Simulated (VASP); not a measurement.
# Ag: single point with r2SCAN+rVV10

The system is Ag.

```
CELL_PARAMETERS angstrom
0.00000 1.95753 1.95753
1.95753 0.00000 1.95753
1.95753 1.95753 0.00000
ATOMIC_POSITIONS crystal
Ag 0.00000 0.00000 0.00000
```

- Program: VASP 6.6.1
- Task: single point
- Functional: r2SCAN
- Dispersion: rVV10
- Potentials or basis: VASP PAW PBE potentials, release 64 (Ag_sv_GW)
- Cutoff: 690 eV
- k mesh: 11 × 11 × 11
- Occupations: gaussian, width 0.05 eV
- Spin: non-collinear spin, zero start, spin-orbit coupling
- Starting moments: [[0.0, 0.0, 0.0]] μB

The pressure is 19.0 GPa, the net moment is 0.00 μB per cell and the valence electrons inside the program's atomic spheres are Ag 16.77.

Moments on the atoms (μB; x, y, z):
```
Ag  0.00 0.00 0.00
```

It took 5.1 min on 1 thread of Intel(R) Xeon(R) Platinum 8259CL CPU @ 2.50GHz (Skylake/Cascade Lake), with other jobs on the host, peak memory 0.34 GiB.

Caveat: the cell stands under pressure; the PAW data sets were made with another functional, which shifts forces and pressure a little.
